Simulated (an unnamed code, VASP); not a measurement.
# InSe in VASP and in the unnamed code

```xyz
4
Lattice="2.0648 1.1921 7.3010 -2.0648 1.1921 7.3010 0.0000 -2.3843 7.3010" Properties=species:S:1:pos:R:3 pbc="T T T"
In    0.0000    0.0000    0.0000
In    0.0000    0.0000   10.9514
Se    0.0000    0.0000    5.2071
Se    0.0000    0.0000   16.6958
```

Change from the starting cell: the structure that the rattled cell fell into.

Alike in both runs: functional PBE; k mesh 12 × 12 × 12; occupations gaussian, width 0.1 eV; no spin polarisation.

The unnamed code relaxed the structure, and its values are those at the end. VASP's run is a single point on that final structure, the one shown.

|  | VASP | unnamed code |
| --- | --- | --- |
| version | VASP 6.6.1 | unnamed code |
| potentials or method | VASP PAW PBE potentials, release 64 (In_d, Se) | scalar-relativistic, plane waves, PAW |
| plane-wave cutoff (eV) | 520 | 420 |
| valence electrons in the cell | 38 | 58 |

```tsv
	VASP	unnamed code	unnamed code less VASP
gap on the k mesh at the Fermi level (eV)	none	none	-
pressure (GPa)	0.0	0.0	-0.01
```

A gap of «none» marks a metal or a gap that the smearing closes. VASP's potentials hold 38 valence electrons a cell and the unnamed code's 58, so a difference there can come from the potentials and not from the codes.

Cost of the runs:

- unnamed code: 5.8 min of wall time on 1 thread of an Intel Xeon Platinum 8259CL (Skylake/Cascade Lake), started by `dft run input.yaml --threads 1 --pin off --max-ram 3072MiB --backend cpu --events-out ev --progress --plain --runs-dir out`.

Each run was timed once on a host shared with other jobs, which can slow it. The unnamed code's time covers its whole relaxation, of 7 steps. The unnamed code was a development build. These times show the scale of the cost.
